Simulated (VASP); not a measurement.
Here is a VASP 6.6.1 calculation.

File INCAR:

```
  PREC = Accurate
  ENCUT = 600
  EDIFF = 1E-7
  ISMEAR = 0
  SIGMA = 0.15
  LREAL = False
  LASPH = True
  NELM = 120
  ALGO = Normal
  ISIF = 3
  LWAVE = False
  LCHARG = False
  GGA = PE
  IBRION = 2
  NSW = 36
  EDIFFG = -0.08
  GGA_COMPAT = False
  NELMIN = 4
```

Contents of KPOINTS:

```
Automatic mesh
0
Gamma
  2 2 3
```

Contents of POSCAR:

```
Mg2Ga2O3
1.0
    3.3812077800     -4.1750363100      0.0000000000
    3.3812077800      4.1750363100      0.0000000000
    0.0000000000      0.0000000000      3.7906305400
Mg Ga O
2 2 3
Direct
    0.8640607500      0.1359392500      0.0000000000
    0.1359392500      0.8640607500      0.0000000000
    0.5000000000      0.5000000000      0.5000000000
    0.5000000000      0.5000000000      0.0000000000
    0.0000000000      0.5000000000      0.0000000000
    0.5000000000      0.0000000000      0.0000000000
    0.0000000000      0.0000000000      0.5000000000
```

Potentials or basis: VASP PAW PBE potentials, release 64 (Mg, Ga_d, O).

The run is started by

```console
$ cat potpaw_PBE.64/Mg/POTCAR potpaw_PBE.64/Ga_d/POTCAR potpaw_PBE.64/O/POTCAR > POTCAR
$ mpirun -np 1 vasp_std > vasp.out
```

Problem. Estimate the band gap on the k mesh.

Solution. 0.27 eV (least direct gap 0.51 eV).

Problem. Estimate the space group after relaxing (to 0.1 Å).

Solution. Cmmm (No. 65).

Problem. What does it give for the relaxed cell?

Solution. a = 5.462 Å, b = 5.462 Å, c = 4.397 Å, α = 90.00°, β = 90.00°, γ = 108.57°.

Problem. Predict the relaxed volume.

Solution. 17.76 Å³/atom.

Forces in eV/Å, atoms in the order of the input:
```
Mg   0.000 -0.047  0.000
Mg   0.000  0.047  0.000
Ga   0.000  0.000  0.000
Ga   0.000  0.000  0.000
O    0.000  0.000  0.000
O    0.000  0.000  0.000
O    0.000  0.000  0.000
```

Caveat: the k points lie up to 0.61 Å⁻¹ apart in the final cell; the volume moved by over 15 % at a fixed basis, so the end points are rough; the relaxation stopped at a loose force limit of 0.08 eV/Å, so its end isn't a converged minimum. A k mesh can miss the band edges.

Cost: the PBE cell relaxation behind this (7 atoms in its input) took 7.6 min of wall time on one MPI rank of Intel Xeon 8481C. The host was shared, so the time is rough.
